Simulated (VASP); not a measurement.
# Ni (Fm-3m) in VASP: a series of runs

The runs below take Ni through single point, relaxation of cell and atoms, with PBE.

Everything below comes from runs of VASP 6.6.1. Logs are shortened: lines on timing, memory, paths and dates and some standing lists are left out, and cuts for length are marked.

## 1. The cell of the first run

The structure is cubic, space group Fm-3m (No. 225). The conventional cell has a = 3.282 Å, b = 3.282 Å, c = 3.282 Å, α = 90.00°, β = 90.00°, γ = 90.00°. Within 3.1 Å of Ni (site symmetry m-3m) lie 12 Ni at 2.32 Å.

## 2. Single point, PBE, collinear spin, ferromagnetic start

File INCAR:

```
SYSTEM = Ni
ALGO = Normal ; EDIFF = 1E-7
ENCUT = 520 ; GGA = PE
ISIF = 2 ; ISMEAR = -1
ISPIN = 2 ; LASPH = .True.
LCHARG = .True. ; LELF = .True.
LMAXMIX = 4 ; LORBIT = 11
LREAL = .False. ; LVHAR = .True.
LWAVE = .False. ; MAGMOM = 1
NBANDS = 15 ; NELM = 150
PREC = Accurate ; SIGMA = 0.08
```

File KPOINTS:

```
k-points
0
Gamma
  20 20 20
  0 0 0
```

File POSCAR:

```
Ni
1.0
    0.0000000000      1.6412253035      1.6412253035
    1.6412253035      0.0000000000      1.6412253035
    1.6412253035      1.6412253035      0.0000000000
Ni
1
Direct
    0.0000000000      0.0000000000      0.0000000000
```

Potentials or basis: VASP PAW PBE potentials, release 64 (Ni).

Run with:

```console
> cat potpaw_PBE.64/Ni/POTCAR > POTCAR
> mpirun -np 1 vasp_std > vasp.out
```

OUTCAR:

```text
SYSTEM = Ni
   EDIFF = 1E-7
   ENCUT = 520
   GGA = PE
   ISIF = 2
   ISMEAR = -1
   ISPIN = 2
   LASPH = .True.
   LORBIT = 11
   LREAL = .False.
   NELM = 150
   PREC = Accurate

 ion  position               nearest neighbor table
   1  0.000  0.000  0.000-

  LATTYP: Found a face centered cubic cell.
 ALAT       =     3.2824506070

  Lattice vectors:

 A1 = (   0.0000000000,   1.6412253035,   1.6412253035)
 A2 = (   1.6412253035,   0.0000000000,   1.6412253035)
 A3 = (   1.6412253035,   1.6412253035,   0.0000000000)

Analysis of symmetry for initial positions (statically):
=====================================================================
 Subroutine PRICEL returns:
 Original cell was already a primitive cell.

 Routine SETGRP: Setting up the symmetry group for a
 face centered cubic supercell.

 Subroutine GETGRP returns: Found 48 space group operations
 (whereof 48 operations were pure point group operations)
 out of a pool of 48 trial point group operations.

The static configuration has the point symmetry O_h .

Analysis of symmetry for dynamics (positions and initial velocities):
=====================================================================
 Subroutine PRICEL returns:
 Original cell was already a primitive cell.

 Routine SETGRP: Setting up the symmetry group for a
 face centered cubic supercell.

 Subroutine GETGRP returns: Found 48 space group operations
 (whereof 48 operations were pure point group operations)
 out of a pool of 48 trial point group operations.

The dynamic configuration has the point symmetry O_h .

Analysis of structural, dynamic, and magnetic symmetry:
=====================================================================
 Subroutine PRICEL returns:
 Original cell was already a primitive cell.

 Routine SETGRP: Setting up the symmetry group for a
 face centered cubic supercell.

 Subroutine GETGRP returns: Found 48 space group operations
 (whereof 48 operations were pure point group operations)
 out of a pool of 48 trial point group operations.

The overall configuration has the point symmetry O_h .

 Subroutine INISYM returns: Found 48 space group operations
 (whereof 48 operations are pure point group operations),
 and found     1 'primitive' translations

----------------------------------------------------------------------------------------

                                     Primitive cell

  volume of cell :       8.8417

  direct lattice vectors                    reciprocal lattice vectors
     0.000000000  1.641225303  1.641225303    -0.304650433  0.304650433  0.304650433
     1.641225303  0.000000000  1.641225303     0.304650433 -0.304650433  0.304650433
     1.641225303  1.641225303  0.000000000     0.304650433  0.304650433 -0.304650433

  length of vectors
     2.321043083  2.321043083  2.321043083     0.527670029  0.527670029  0.527670029

  position of ions in fractional coordinates (direct lattice)
     0.000000000  0.000000000  0.000000000

  ion indices of the primitive-cell ions
   primitive index   ion index
                 1           1

----------------------------------------------------------------------------------------

 KPOINTS: k-points

Automatic generation of k-mesh.
 Grid dimensions read from file:
 generate k-points for:   20   20   20

 Generating k-lattice:

  Cartesian coordinates                     Fractional coordinates (reciprocal lattice)
    -0.015232522  0.015232522  0.015232522     0.050000000  0.000000000  0.000000000
     0.015232522 -0.015232522  0.015232522     0.000000000  0.050000000  0.000000000
     0.015232522  0.015232522 -0.015232522     0.000000000  0.000000000  0.050000000

  Length of vectors
     0.026383501  0.026383501  0.026383501

  Shift w.r.t. Gamma in fractional coordinates (k-lattice)
     0.000000000  0.000000000  0.000000000

 Subroutine IBZKPT returns following result:
 ===========================================

 Found    256 irreducible k-points:

 Following reciprocal coordinates:
            Coordinates               Weight
  0.000000  0.000000  0.000000      1.000000
  0.050000  0.000000  0.000000      8.000000
  0.100000  0.000000  0.000000      8.000000
  0.150000  0.000000  0.000000      8.000000
  0.200000  0.000000  0.000000      8.000000
  0.250000  0.000000  0.000000      8.000000
[... 16 lines left out ...]
 -0.400000  0.050000  0.000000     24.000000
 -0.350000  0.050000  0.000000     24.000000
 [... further k-points ...]
   k-points           NKPTS =    256   k-points in BZ     NKDIM =    256   number of bands    NBANDS=     15
   number of dos      NEDOS =    301   number of ions     NIONS =      1
   total plane-waves  NPLWV =   5832
   dimension x,y,z NGX =    18 NGY =   18 NGZ =   18
   dimension x,y,z NGXF=    36 NGYF=   36 NGZF=   36
   ions per type =               1
   NGX,Y,Z   is equivalent  to a cutoff of  12.89, 12.89, 12.89 a.u.
   NGXF,Y,Z  is equivalent  to a cutoff of  25.79, 25.79, 25.79 a.u.
 SYSTEM =  Ni
   PREC   = accura    normal or accurate (medium, high low for compatibility)
   ISTART =      0    job   : 0-new  1-cont  2-samecut
   ICHARG =      2    charge: 1-file 2-atom 10-const
   ISPIN  =      2    spin polarized calculation?
   LNONCOLLINEAR =      F non collinear calculations
   LSORBIT =      F    spin-orbit coupling
   LASPH  =      T    aspherical Exc in radial PAW
   ENCUT  =  520.0 eV  38.22 Ry    6.18 a.u.   4.32  4.32  4.32*2*pi/ulx,y,z
   NELM   =    150;   NELMIN=  2; NELMDL= -5     # of ELM steps
   EDIFF  = 0.1E-06   stopping-criterion for ELM
   LREAL  =      F    real-space projection
   EDIFFG = 0.1E-05   stopping-criterion for IOM
   NSW    =      0    number of steps for IOM
   IBRION =     -1    ionic relax: 0-MD 1-quasi-New 2-CG
   NFREE  =      0    steps in history (QN), initial steepest desc. (CG)
   ISIF   =      2    stress and relaxation
   ISYM   =      2    0-nonsym 1-usesym 2-fastsym
   POTIM  = 0.5000    time-step for ionic-motion
   TEBEG  =    0.0;   TEEND  =   0.0 temperature during run
   PSTRESS=    0.0 pullay stress
   NELECT =      10.0000    total number of electrons
   NUPDOWN=      -1.0000    fix difference up-down
   EMIN   =  10.00;   EMAX   =-10.00  energy-range for DOS
   EFERMI =   0.00;   METHOD = LEGACY
   ISMEAR =    -1;   SIGMA  =   0.08  broadening in eV -4-tet -1-fermi 0-gaus
   EFERMI_NEDOS =   21; number of points for ismear=-14 and -15
   IALGO  =     38    algorithm
   IMIX   =      4    mixing-type and parameters
     AMIX     =   0.40;   BMIX     =  1.00
     AMIX_MAG =   1.60;   BMIX_MAG =  1.00
  volume/ion in A,a.u.               =       8.84        59.67
  Fermi-wavevector in a.u.,A,eV,Ry     =   1.705676  3.223261 39.583862  2.909332
  Thomas-Fermi vector in A             =   2.784853
   LORBIT       =     11    0 simple, 1 ext, 2 COOP (PROOUT), +10 PAW based schemes
   GGA     = PE    functional components
   LHFCALC =     F    Hartree Fock is set to
   AEXX    =    0.0000 exact exchange contribution
   IVDW    =     0    specifies the selected vdW correction
   LEPSILON=     F    determine dielectric tensor
   LRPA    =     F    only Hartree local field effects (RPA)
 spin polarized calculation
  energy-cutoff  :      520.00
  volume of cell :        8.84
 maximum number of plane-waves:       259
 NGX is ok and might be reduce to    18

 number of electron      10.0000000 magnetization       1.0000000

 number of electron       9.9999996 magnetization       0.5652083

 Free energy of the ion-electron system (eV)
  ---------------------------------------------------
  ext. energy  EPLUGINS =         0.00000000
  ---------------------------------------------------
  free energy    TOTEN  =        -5.13252531 eV

  energy without entropy =       -5.10248869  energy(sigma->0) =       -5.11750700

 E-fermi :  12.6491     XC(G=0): -14.5268

 val. band max:       12.6475034075   @ k =  -0.2500   0.1000   0.0000
 cond. band min:      12.6523477873   @ k =   0.3500   0.2000   0.0500
 fundamental gap:      0.0048443798
 Fermi energy:        12.6490911939

 spin component 1

 k-point     1 :       0.0000    0.0000    0.0000
  band No.  band energies     occupation
      1       2.1123      1.00000
      2       9.6523      1.00000
      3       9.6523      1.00000
      4       9.6523      1.00000
      5      11.2141      1.00000
      6      11.2141      1.00000
      7      38.1045      0.00000
      8      43.6457      0.00000
      9      43.6457      0.00000
     10      43.6457      0.00000
     11      47.6122      0.00000
     12      47.6122      0.00000
     13      47.6122      0.00000
     14      49.7768      0.00000
     15      57.4074      0.00000
[... 397 lines left out ...]
 k-point    24 :      -0.3500    0.0500    0.0000
  band No.  band energies     occupation
      1       6.2897      1.00000
      2       9.7282      1.00000
      3       9.8029      1.00000
      4       9.9353      1.00000
      5      11.6942      0.99999
      6      12.1542      0.99795
      7      23.6582      0.00000
      8      36.5144      0.00000
      9      39.9426      0.00000
     10      42.6809      0.00000
     11      44.2798      0.00000
     12      46.3323      0.00000
     13      51.4583      0.00000
     14      57.3787      0.00000
     15      59.1871      0.00000

 [... further k-points ...]

 spin component 2

 k-point     1 :       0.0000    0.0000    0.0000
  band No.  band energies     occupation
      1       2.0985      1.00000
      2      10.3251      1.00000
      3      10.3251      1.00000
      4      10.3251      1.00000
      5      11.7536      0.99999
      6      11.7536      0.99999
      7      37.9923      0.00000
      8      43.6229      0.00000
      9      43.6229      0.00000
     10      43.6229      0.00000
     11      47.7307      0.00000
     12      47.7307      0.00000
     13      47.7307      0.00000
     14      49.6947      0.00000
     15      58.7880      0.00000
[... 397 lines left out ...]
 k-point    24 :      -0.3500    0.0500    0.0000
  band No.  band energies     occupation
      1       6.5173      1.00000
      2      10.2125      1.00000
      3      10.3224      1.00000
      4      10.3704      1.00000
      5      12.3595      0.97391
      6      12.7877      0.15031
      7      23.9194      0.00000
      8      36.4676      0.00000
      9      40.0060      0.00000
     10      42.7868      0.00000
     11      44.3332      0.00000
     12      46.3715      0.00000
     13      51.5702      0.00000
     14      58.5510      0.00000
     15      59.2910      0.00000

 [... further k-points ...]

------------------------ aborting loop because EDIFF is reached ----------------------------------------

  FORCE on cell =-STRESS in cart. coord.  units (eV):
  Direction    XX          YY          ZZ          XY          YZ          ZX
  --------------------------------------------------------------------------------------
  -------------------------------------------------------------------------------------
  Total        3.7444883      3.7444883      3.7444883     -0.0000000      0.0000000      0.0000000
  in kB      678.5290633    678.5290633    678.5290633     -0.0000000      0.0000000      0.0000000
  external PRESSURE =     678.5290633 kB  Pullay stress =       0.0000000 kB

 VOLUME and BASIS-vectors are now :
 -----------------------------------------------------------------------------
  energy-cutoff  :      520.00
  volume of cell :        8.84
      direct lattice vectors                 reciprocal lattice vectors
     0.000000000  1.641225303  1.641225303    -0.304650433  0.304650433  0.304650433
     1.641225303  0.000000000  1.641225303     0.304650433 -0.304650433  0.304650433
     1.641225303  1.641225303  0.000000000     0.304650433  0.304650433 -0.304650433

 POSITION                                       TOTAL-FORCE (eV/Angst)
 -----------------------------------------------------------------------------------
      0.00000      0.00000      0.00000        -0.000000     -0.000000     -0.000000
 -----------------------------------------------------------------------------------
    total drift:                                0.000000      0.000000     -0.000000

  FREE ENERGIE OF THE ION-ELECTRON SYSTEM (eV)
  ---------------------------------------------------
  free  energy   TOTEN  =        -5.1325253065 eV

  energy  without entropy=       -5.1024886873  energy(sigma->0) =       -5.11750700

 total charge

# of ion       s       p       d       tot
------------------------------------------
    1        0.600   0.715   8.453   9.768

 magnetization (x)

# of ion       s       p       d       tot
------------------------------------------
    1       -0.006  -0.025   0.591   0.559
```

Run time: 57 s. Hardware: 1 thread of Intel Xeon Platinum 8488C (Sapphire Rapids), shared host; peak memory 0.16 GiB.

Results:

| Item | Value |
| --- | --- |
| Free energy | -5.1325 eV |
| Pressure | 67.9 GPa |
| Net moment | 0.57 μB per cell |
| Site moments | Ni +0.56 μB |
| Valence electrons inside the program's atomic spheres | Ni 9.77 |

Caveat: the cell stands under pressure.

## 3. Single point, PBE, collinear spin, ferromagnetic start

This run uses another cell than the first one, of 10.91 Å³/atom.

File INCAR:

```
PREC     = Accurate       # precision mode
ENCUT    = 520            # plane-wave cutoff, eV
EDIFF    = 1E-7           # SCF threshold, eV
ISMEAR   = -1             # smearing method
SIGMA    = 0.08           # smearing width, eV
LREAL    = False          # projectors in reciprocal space
LASPH    = True           # aspherical terms in the spheres
NELM     = 150            # most SCF steps
ALGO     = Normal         # electronic algorithm
ISIF     = 2              # what is computed and relaxed
LWAVE    = False          # write WAVECAR
LCHARG   = False          # write CHGCAR
ISPIN    = 2              # spin polarisation
MAGMOM   = 1              # initial moments
LORBIT   = 11             # projections on sites
LMAXMIX  = 4              # l up to which the mixer works
GGA      = PE             # functional
NBANDS   = 15             # bands
```

File KPOINTS:

```
regular mesh
0
Gamma
  19 19 19
```

File POSCAR:

```
Ni
1.0
    0.0000000000      1.7601293701      1.7601293701
    1.7601293701      0.0000000000      1.7601293701
    1.7601293701      1.7601293701      0.0000000000
Ni
1
Direct
    0.0000000000      0.0000000000      0.0000000000
```

Potentials or basis: VASP PAW PBE potentials, release 64 (Ni).

Run with:

```console
> cat potpaw_PBE.64/Ni/POTCAR > POTCAR
> mpirun -np 1 vasp_std > vasp.out
```

Run time: 75 s. Hardware: 1 thread of Intel Xeon Platinum 8488C (Sapphire Rapids), shared host; peak memory 0.17 GiB.

It converged, with:

| Item | Value |
| --- | --- |
| Free energy | -5.4878 eV |
| Pressure | -0.1 GPa |
| Net moment | 0.62 μB per cell |
| Site moments | Ni +0.63 μB |
| Valence electrons inside the program's atomic spheres | Ni 9.31 |

Levels at points of the mesh, in eV from the Fermi level:
Spin up:
```tsv
k point	band 3	band 4	band 5	band 6	band 7	band 8
(0.00, 0.00, 0.00)	-2.41	-2.41	-1.25	-1.25	23.71	27.55
```
Spin down:
```tsv
k point	band 1	band 2	band 3	band 4	band 5	band 6	band 7	band 8	band 9	band 10
(0.00, 0.00, 0.00)	-9.02	-1.67	-1.67	-1.67	-0.66	-0.66	23.55	27.53	27.53	27.53
```

## 4. Relaxation of cell and atoms, PBE, collinear spin, ferromagnetic start, target pressure 69 GPa, at which the enthalpy is minimised

File INCAR:

```
PREC = Accurate
ENCUT = 600
EDIFF = 1E-6
ISMEAR = -1
SIGMA = 0.08
LREAL = F
LASPH = T
NELM = 150
ALGO = Normal
ISIF = 3
LWAVE = F
LCHARG = F
ISPIN = 2
MAGMOM = 1
LORBIT = 11
LMAXMIX = 4
GGA = PE
IBRION = 2
NSW = 32
EDIFFG = -0.005
PSTRESS = 690.0
```

File KPOINTS:

```
regular mesh
0
Gamma
  20 20 20
```

File POSCAR:

```
Ni
1.0
    0.0000000000      1.6412253035      1.6412253035
    1.6412253035      0.0000000000      1.6412253035
    1.6412253035      1.6412253035      0.0000000000
Ni
1
Direct
    0.0000000000      0.0000000000      0.0000000000
```

Run with:

```console
> cat potpaw_PBE.64/Ni/POTCAR > POTCAR
> mpirun -np 1 vasp_std > vasp.out
```

Run time: 2.3 min. Hardware: 1 thread of Intel Xeon Platinum 8488C (Sapphire Rapids), shared host; peak memory 0.18 GiB.

Results (log left out):

```
Free energy                                                : -5.1242 eV
Relaxed volume                                             : 8.82 Å³/atom
Relaxed cell                                               : a = 2.319 Å, b = 2.319 Å, c = 2.319 Å, α = 60.00°, β = 60.00°, γ = 60.00°
Space group after relaxing (to 0.1 Å)                      : Fm-3m (No. 225)
Energy change on relaxing (the run minimises the enthalpy) : +8.1 meV/atom
Ionic steps                                                : 4
Pressure after relaxing                                    : 68.9 GPa
Net moment                                                 : 0.56 μB per cell
Site moments                                               : Ni +0.56 μB
Valence electrons inside the program's atomic spheres      : Ni 9.77
```

Step by step:
```
step  energy change (eV)  largest force (eV/Å)  pressure (GPa)  volume (Å³)
   1              0.0000                0.0000           67.68         8.84
   2              0.0408                0.0000           73.16         8.75
   3              0.0088                0.0000           69.11         8.82
   4              0.0081                0.0000           68.93         8.82
```

Final structure:
```yaml
crystal:
  lattice:
    - [0.00000, 1.64006, 1.64006]
    - [1.64006, 0.00000, 1.64006]
    - [1.64006, 1.64006, 0.00000]
  atoms:
    - { symbol: Ni, position: [0.00000, 0.00000, 0.00000] }
```

Levels at points of the mesh, in eV from the Fermi level:
Spin up:
```tsv
k point	band 2	band 3	band 4	band 5	band 6	band 7	band 8	band 9
(0.00, 0.00, 0.00)	-3.00	-3.00	-3.00	-1.44	-1.44	25.47	31.03	31.03
(0.50, 0.00, 0.00)	-3.03	-3.03	-0.67	-0.50	-0.50	7.38	23.86	28.56
(0.50, 0.50, 0.00)	-5.44	-0.46	-0.29	-0.29	2.63	11.28	16.92	16.92
```
Spin down:
```
           k point  band 3  band 4  band 5  band 6  band 7  band 8
(0.00, 0.00, 0.00)   -2.33   -2.33   -0.90   -0.90   25.36   31.01
(0.50, 0.00, 0.00)   -2.47   -0.70    0.19    0.19    7.79   23.76
(0.50, 0.50, 0.00)    0.11    0.50    0.50    2.62   11.53   16.95
```

Caveat: the cell is relaxed towards a set pressure, so the run minimises the enthalpy, not the energy.

## 5. Summary

| task | cell | k mesh | cutoff (eV) | gap on the mesh (eV) | pressure (GPa) | moment (μB) |
| --- | --- | --- | --- | --- | --- | --- |
| single point | a = 2.321 Å, angles 60.0°, 1 atom | 20 × 20 × 20 | 520 | none | 67.9 | 0.57 |
| single point | a = 2.489 Å, angles 60.0°, 1 atom | 19 × 19 × 19 | 520 | none | -0.1 | 0.62 |
| relaxation of cell and atoms | relaxed to 69 GPa from a = 2.321 Å, angles 60.0°, 1 atom | 20 × 20 × 20 | 600 | none | 68.9 | 0.56 |

Alike in all rows: level PBE; potentials or basis VASP PAW PBE potentials, release 64 (Ni); spin collinear, ferromagnetic start; smearing fermi-dirac 0.08 eV.

Caveats: the cell stands under pressure (at least some runs); the cell is relaxed towards a set pressure, so the run minimises the enthalpy, not the energy (at least some runs).

Absolute energies hang on the potentials; compare differences alone.
